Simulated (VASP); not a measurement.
# MgO in VASP: a series of runs

The runs below take MgO through single point, with r2SCAN.

All numbers are computed with VASP 6.6.1; they aren't measurements. Logs are shortened: lines on timing, memory, paths and dates and some standing lists are left out, and cuts for length are marked.

### 1 The cell of the first run

It takes space group P4/mmm (No. 123, tetragonal). Conventional cell: a = 2.592 Å, b = 2.592 Å, c = 2.616 Å, α = 90.00°, β = 90.00°, γ = 90.00°. Within 3.0 Å of Mg (site symmetry 4/mmm) lie 8 O at 2.25 Å and 6 Mg at 2.59 to 2.62 Å. Within 3.0 Å of O (site symmetry 4/mmm) lie 8 Mg at 2.25 Å and 6 O at 2.59 to 2.62 Å.

### 2 Single point, r2SCAN (epitaxial xy strain -1.2%)

The input, POSCAR:

```
MgO
1.0
    2.5918689390      0.0000000000      0.0000000000
    0.0000000000      2.5918689390      0.0000000000
    0.0000000000      0.0000000000      2.6163929594
Mg O
1 1
Direct
    0.0000000000      0.0000000000      0.0000000000
    0.5000000000      0.5000000000      0.5000000000
```

The input, INCAR.step1:

```
SYSTEM = MgO
  ALGO = Normal
  EDIFF = 1E-5
  ENCUT = 920
  GGA = PE
  GGA_COMPAT = .FALSE.
  ISMEAR = 0
  LASPH = .TRUE.
  LCHARG = .FALSE.
  LREAL = .FALSE.
  LWAVE = .TRUE.
  NBANDS = 15
  NELM = 120
  PREC = Accurate
  SIGMA = 0.01
```

The input, INCAR.step2:

```
SYSTEM = MgO
  ALGO = Normal
  EDIFF = 1E-6
  ENCUT = 920
  GGA_COMPAT = .FALSE.
  ISIF = 2
  ISMEAR = 0
  ISTART = 1
  LASPH = .TRUE.
  LCHARG = .TRUE.
  LELF = .TRUE.
  LMIXTAU = .TRUE.
  LREAL = .FALSE.
  LVHAR = .TRUE.
  LWAVE = .FALSE.
  METAGGA = R2SCAN
  NBANDS = 15
  NELM = 120
  PREC = Accurate
  SIGMA = 0.01
```

The input, KPOINTS:

```
k-points
0
G
  10 10 10
  0 0 0
```

Potentials or basis: VASP PAW PBE potentials, release 64 (Mg_sv, O).

On the command line:

```
$ cat potpaw_PBE.64/Mg_sv/POTCAR potpaw_PBE.64/O/POTCAR > POTCAR
$ cp INCAR.step1 INCAR
$ mpirun -np 1 vasp_std > vasp.out
$ cp INCAR.step2 INCAR
$ mpirun -np 1 vasp_std > vasp.out
```

OUTCAR:

```text
SYSTEM = MgO
   EDIFF = 1E-6
   ENCUT = 920
   ISIF = 2
   ISMEAR = 0
   ISTART = 1
   LASPH = .TRUE.
   LREAL = .FALSE.
   METAGGA = R2SCAN
   NELM = 120
   PREC = Accurate

 ion  position               nearest neighbor table
   1  0.000  0.000  0.000-
   2  0.500  0.500  0.500-

  LATTYP: Found a simple tetragonal cell.
 ALAT       =     2.5918689390
 C/A-ratio  =     1.0094619061

  Lattice vectors:

 A1 = (   2.5918689390,   0.0000000000,   0.0000000000)
 A2 = (   0.0000000000,   2.5918689390,   0.0000000000)
 A3 = (   0.0000000000,   0.0000000000,   2.6163929594)

Analysis of symmetry for initial positions (statically):
=====================================================================
 Subroutine PRICEL returns:
 Original cell was already a primitive cell.

 Routine SETGRP: Setting up the symmetry group for a
 simple tetragonal supercell.

 Subroutine GETGRP returns: Found 16 space group operations
 (whereof 16 operations were pure point group operations)
 out of a pool of 16 trial point group operations.

The static configuration has the point symmetry D_4h.

Analysis of symmetry for dynamics (positions and initial velocities):
=====================================================================
 Subroutine PRICEL returns:
 Original cell was already a primitive cell.

 Routine SETGRP: Setting up the symmetry group for a
 simple tetragonal supercell.

 Subroutine GETGRP returns: Found 16 space group operations
 (whereof 16 operations were pure point group operations)
 out of a pool of 16 trial point group operations.

The dynamic configuration has the point symmetry D_4h.

 Subroutine INISYM returns: Found 16 space group operations
 (whereof 16 operations are pure point group operations),
 and found     1 'primitive' translations

----------------------------------------------------------------------------------------

                                     Primitive cell

  volume of cell :      17.5764

  direct lattice vectors                    reciprocal lattice vectors
     2.591868939  0.000000000  0.000000000     0.385821978  0.000000000  0.000000000
     0.000000000  2.591868939  0.000000000     0.000000000  0.385821978  0.000000000
     0.000000000  0.000000000  2.616392959     0.000000000  0.000000000  0.382205584

  length of vectors
     2.591868939  2.591868939  2.616392959     0.385821978  0.385821978  0.382205584

  position of ions in fractional coordinates (direct lattice)
     0.000000000  0.000000000  0.000000000
     0.500000000  0.500000000  0.500000000

  ion indices of the primitive-cell ions
   primitive index   ion index
                 1           1
                 2           2

----------------------------------------------------------------------------------------

 KPOINTS: k-points

Automatic generation of k-mesh.
 Grid dimensions read from file:
 generate k-points for:   10   10   10

 Generating k-lattice:

  Cartesian coordinates                     Fractional coordinates (reciprocal lattice)
     0.038582198  0.000000000  0.000000000     0.100000000  0.000000000  0.000000000
     0.000000000  0.038582198  0.000000000     0.000000000  0.100000000  0.000000000
     0.000000000  0.000000000  0.038220558     0.000000000  0.000000000  0.100000000

  Length of vectors
     0.038582198  0.038582198  0.038220558

  Shift w.r.t. Gamma in fractional coordinates (k-lattice)
     0.000000000  0.000000000  0.000000000

 Subroutine IBZKPT returns following result:
 ===========================================

 Found    126 irreducible k-points:

 Following reciprocal coordinates:
            Coordinates               Weight
  0.000000  0.000000  0.000000      1.000000
  0.100000  0.000000  0.000000      4.000000
  0.200000  0.000000  0.000000      4.000000
  0.300000  0.000000  0.000000      4.000000
  0.400000  0.000000  0.000000      4.000000
  0.500000  0.000000  0.000000      2.000000
[... 16 lines left out ...]
  0.100000  0.000000  0.100000      8.000000
  0.200000  0.000000  0.100000      8.000000
 [... further k-points ...]
   k-points           NKPTS =    126   k-points in BZ     NKDIM =    126   number of bands    NBANDS=     15
   number of dos      NEDOS =    301   number of ions     NIONS =      2
   total plane-waves  NPLWV =  21952
   dimension x,y,z NGX =    28 NGY =   28 NGZ =   28
   dimension x,y,z NGXF=    56 NGYF=   56 NGZF=   56
   ions per type =               1   1
   NGX,Y,Z   is equivalent  to a cutoff of  17.96, 17.96, 17.79 a.u.
   NGXF,Y,Z  is equivalent  to a cutoff of  35.92, 35.92, 35.58 a.u.
 SYSTEM =  MgO
   PREC   = accura    normal or accurate (medium, high low for compatibility)
   ISTART =      1    job   : 0-new  1-cont  2-samecut
   ICHARG =      0    charge: 1-file 2-atom 10-const
   ISPIN  =      1    spin polarized calculation?
   LNONCOLLINEAR =      F non collinear calculations
   LSORBIT =      F    spin-orbit coupling
   LASPH  =      T    aspherical Exc in radial PAW
   ENCUT  =  920.0 eV  67.62 Ry    8.22 a.u.   6.41  6.41  6.47*2*pi/ulx,y,z
   NELM   =    120;   NELMIN=  2; NELMDL=  0     # of ELM steps
   EDIFF  = 0.1E-05   stopping-criterion for ELM
   LREAL  =      F    real-space projection
   EDIFFG = 0.1E-04   stopping-criterion for IOM
   NSW    =      0    number of steps for IOM
   IBRION =     -1    ionic relax: 0-MD 1-quasi-New 2-CG
   NFREE  =      0    steps in history (QN), initial steepest desc. (CG)
   ISIF   =      2    stress and relaxation
   ISYM   =      2    0-nonsym 1-usesym 2-fastsym
   POTIM  = 0.5000    time-step for ionic-motion
   TEBEG  =    0.0;   TEEND  =   0.0 temperature during run
   PSTRESS=    0.0 pullay stress
   NELECT =      16.0000    total number of electrons
   NUPDOWN=      -1.0000    fix difference up-down
   EMIN   =  10.00;   EMAX   =-10.00  energy-range for DOS
   EFERMI =   0.00;   METHOD = LEGACY
   ISMEAR =     0;   SIGMA  =   0.01  broadening in eV -4-tet -1-fermi 0-gaus
   EFERMI_NEDOS =   21; number of points for ismear=-14 and -15
   IALGO  =     38    algorithm
   IMIX   =      4    mixing-type and parameters
     AMIX     =   0.40;   BMIX     =  1.00
     AMIX_MAG =   1.60;   BMIX_MAG =  1.00
  volume/ion in A,a.u.               =       8.79        59.31
  Fermi-wavevector in a.u.,A,eV,Ry     =   1.586616  2.998269 34.250627  2.517350
  Thomas-Fermi vector in A             =   2.685900
   LORBIT       =      0    0 simple, 1 ext, 2 COOP (PROOUT), +10 PAW based schemes
   METAGGA = R2SCAN    functional components
   LHFCALC =     F    Hartree Fock is set to
   AEXX    =    0.0000 exact exchange contribution
   IVDW    =     0    specifies the selected vdW correction
   LEPSILON=     F    determine dielectric tensor
   LRPA    =     F    only Hartree local field effects (RPA)
 non-spin polarized calculation
 Gauss-broadening in eV      SIGMA  =   0.01
  energy-cutoff  :      920.00
  volume of cell :       17.58
 maximum number of plane-waves:      1141
 NGX is ok and might be reduce to    28

 number of electron      15.9999996 magnetization

 Free energy of the ion-electron system (eV)
  ---------------------------------------------------
  ext. energy  EPLUGINS =         0.00000000
  ---------------------------------------------------
  free energy    TOTEN  =       -14.52896130 eV

  energy without entropy =      -14.52896130  energy(sigma->0) =      -14.52896130

 E-fermi :   5.1008     XC(G=0): -12.5007

 val. band max:        4.8104664786   @ k =   0.5000   0.0000   0.5000
 cond. band min:       8.5553031503   @ k =   0.0000   0.0000   0.0000
 fundamental gap:      3.7448366717
 Fermi energy:         5.1007910236

 k-point     1 :       0.0000    0.0000    0.0000
  band No.  band energies     occupation
      1     -72.7949      2.00000
      2     -37.8440      2.00000
      3     -37.8440      2.00000
      4     -37.8398      2.00000
      5     -14.9800      2.00000
      6       3.5908      2.00000
      7       3.7438      2.00000
      8       3.7438      2.00000
      9       8.5553      0.00000
     10      16.2334      0.00000
     11      16.4202      0.00000
     12      27.0894      0.00000
     13      27.3780      0.00000
     14      27.3780      0.00000
     15      34.1680      0.00000

 k-point     2 :       0.1000    0.0000    0.0000
  band No.  band energies     occupation
      1     -72.7934      2.00000
      2     -37.8583      2.00000
      3     -37.8427      2.00000
      4     -37.8385      2.00000
      5     -14.8727      2.00000
      6       2.9182      2.00000
      7       3.6351      2.00000
      8       3.7871      2.00000
      9       9.1313      0.00000
     10      16.4753      0.00000
     11      16.6777      0.00000
     12      26.8575      0.00000
     13      27.1658      0.00000
     14      27.5289      0.00000
     15      33.1713      0.00000

 k-point     3 :       0.2000    0.0000    0.0000
  band No.  band energies     occupation
      1     -72.7897      2.00000
      2     -37.8957      2.00000
      3     -37.8393      2.00000
      4     -37.8350      2.00000
      5     -14.5769      2.00000
      6       1.2628      2.00000
      7       3.7536      2.00000
      8       3.9029      2.00000
      9      10.2288      0.00000
     10      17.0502      0.00000
     11      17.1836      0.00000
     12      26.1794      0.00000
     13      26.5368      0.00000
     14      28.3301      0.00000
     15      31.1505      0.00000

 k-point     4 :       0.3000    0.0000    0.0000
  band No.  band energies     occupation
      1     -72.7851      2.00000
      2     -37.9416      2.00000
      3     -37.8351      2.00000
      4     -37.8307      2.00000
      5     -14.1745      2.00000
      6      -0.3665      2.00000
      7       3.9054      2.00000
      8       4.0510      2.00000
      9      11.3921      0.00000
     10      16.9448      0.00000
     11      18.2609      0.00000
     12      25.2606      0.00000
     13      25.6639      0.00000
     14      27.7896      0.00000
     15      30.3006      0.00000
[... 307 lines left out ...]
 k-point    22 :       0.0000    0.0000    0.1000
  band No.  band energies     occupation
      1     -72.7935      2.00000
      2     -37.8530      2.00000
      3     -37.8428      2.00000
      4     -37.8428      2.00000
      5     -14.8763      2.00000
      6       2.7763      2.00000
      7       3.7847      2.00000
      8       3.7847      2.00000
      9       9.1499      0.00000
     10      16.4990      0.00000
     11      16.6382      0.00000
     12      27.1380      0.00000
     13      27.1380      0.00000
     14      27.2313      0.00000
     15      33.2747      0.00000

 k-point    23 :       0.1000    0.0000    0.1000
  band No.  band energies     occupation
      1     -72.7921      2.00000
      2     -37.8573      2.00000
      3     -37.8513      2.00000
      4     -37.8415      2.00000
      5     -14.7714      2.00000
      6       2.6948      2.00000
      7       3.1530      2.00000
      8       3.8291      2.00000
      9       9.6779      0.00000
     10      16.7094      0.00000
     11      16.8642      0.00000
     12      26.2964      0.00000
     13      26.9947      0.00000
     14      28.0481      0.00000
     15      31.4961      0.00000

 k-point    24 :       0.2000    0.0000    0.1000
  band No.  band energies     occupation
      1     -72.7884      2.00000
      2     -37.8942      2.00000
      3     -37.8478      2.00000
      4     -37.8382      2.00000
      5     -14.4819      2.00000
      6       1.3226      2.00000
      7       3.0933      2.00000
      8       3.9476      2.00000
      9      10.7135      0.00000
     10      17.1495      0.00000
     11      17.3029      0.00000
     12      25.5059      0.00000
     13      26.5061      0.00000
     14      29.0844      0.00000
     15      29.4746      0.00000

 [... further k-points ...]

------------------------ aborting loop because EDIFF is reached ----------------------------------------

  FORCE on cell =-STRESS in cart. coord.  units (eV):
  Direction    XX          YY          ZZ          XY          YZ          ZX
  --------------------------------------------------------------------------------------
  -------------------------------------------------------------------------------------
  Total        0.8112927      0.8112927      0.0689580      0.0000000      0.0000000      0.0000000
  in kB       73.9535641     73.9535641      6.2858817      0.0000000      0.0000000      0.0000000
  external PRESSURE =      51.3976700 kB  Pullay stress =       0.0000000 kB

 VOLUME and BASIS-vectors are now :
 -----------------------------------------------------------------------------
  energy-cutoff  :      920.00
  volume of cell :       17.58
      direct lattice vectors                 reciprocal lattice vectors
     2.591868939  0.000000000  0.000000000     0.385821978  0.000000000  0.000000000
     0.000000000  2.591868939  0.000000000     0.000000000  0.385821978  0.000000000
     0.000000000  0.000000000  2.616392959     0.000000000  0.000000000  0.382205584

 POSITION                                       TOTAL-FORCE (eV/Angst)
 -----------------------------------------------------------------------------------
      0.00000      0.00000      0.00000         0.000000      0.000000      0.000000
      1.29593      1.29593      1.30820         0.000000      0.000000      0.000000
 -----------------------------------------------------------------------------------
    total drift:                               -0.000000      0.000000      0.000000

  FREE ENERGIE OF THE ION-ELECTRON SYSTEM (eV)
  ---------------------------------------------------
  free  energy   TOTEN  =       -14.5289613024 eV

  energy  without entropy=      -14.5289613024  energy(sigma->0) =      -14.52896130
```

Run time: 7.4 min. Hardware: 1 thread of Intel Xeon Platinum 8259CL at 2.50GHz (Skylake/Cascade Lake), shared host; peak memory 0.21 GiB.

What came out:

* Free energy: -14.5290 eV
* Pressure: 5.1 GPa
* Band gap on the k mesh: 3.74 eV (least direct gap 4.81 eV)

Caveat: the cell differs from its parent crystal (epitaxial xy strain -1.2%); the stress differs along the axes, from 1 to 7 GPa; the structure was generated, so it needn't be the stable form of MgO; the PAW data sets were made with another functional, which shifts forces and pressure a little. A k mesh can miss the band edges.

(Continued in part 2 of 2.)
